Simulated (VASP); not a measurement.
A run of VASP 6.6.1 is set up as follows.

INCAR

```
PREC = Accurate ; ENCUT = 500
EDIFF = 1E-6 ; ISMEAR = 0
SIGMA = 0.2 ; LREAL = F
LASPH = T ; NELM = 300
ALGO = All ; ISIF = 2
LWAVE = F ; LCHARG = T
GGA = PE ; LVHAR = T
NBANDS = 71 ; GGA_COMPAT = F
ISEARCH = 1 ; KPAR = 4
```

Contents of KPOINTS:

```
Automatic mesh
0
Gamma
  12 12 1
```

Contents of POSCAR:

```
Ir2Ru3
1.0
    2.7338315290      0.0000000000      0.0000000000
   -1.3669157645      2.3675675538      0.0000000000
    0.0000000000      0.0000000000     21.7429101344
Ru Ir
6 4
Direct
    0.3333333333      0.6666666667      0.5987650560
    0.3333333333      0.6666666667      0.0000000000
    0.3333333333      0.6666666667      0.4012349440
    0.6666666667      0.3333333333      0.6962242215
    0.6666666667      0.3333333333      0.3037757785
    0.6666666667      0.3333333333      0.5000000000
    0.3333333333      0.6666666667      0.7962179151
    0.3333333333      0.6666666667      0.2037820849
    0.6666666667      0.3333333333      0.9006174999
    0.6666666667      0.3333333333      0.0993825001
```

Potentials or basis: VASP PAW PBE potentials, release 64 (Ru_pv, Ir).

Command:

```console
$ cat potpaw_PBE.64/Ru_pv/POTCAR potpaw_PBE.64/Ir/POTCAR > POTCAR
$ mpirun -np 4 vasp_std > vasp.out
```

Problem. Predict the band gap on the k mesh.

Solution. Zero (bands 60 and 61 overlap by 2.54 eV).

Problem. What does it give for the largest force?

Solution. 0.046 eV/Å.

Problem. Predict the pressure.

Solution. 0.2 GPa.

Stress tensor (GPa, compression positive):
```
 0.65  0.00  0.00
 0.00  0.65  0.00
 0.00  0.00 -0.58
```

Caveat: spin-orbit coupling is left out, which moves the levels of the heavy elements.

Cost: the PBE single point behind this (10 atoms in its input) took 7.6 min of wall time on 4 MPI ranks of Intel Xeon Platinum 8259CL (Skylake/Cascade Lake). The host was shared with other jobs, which can slow a run.
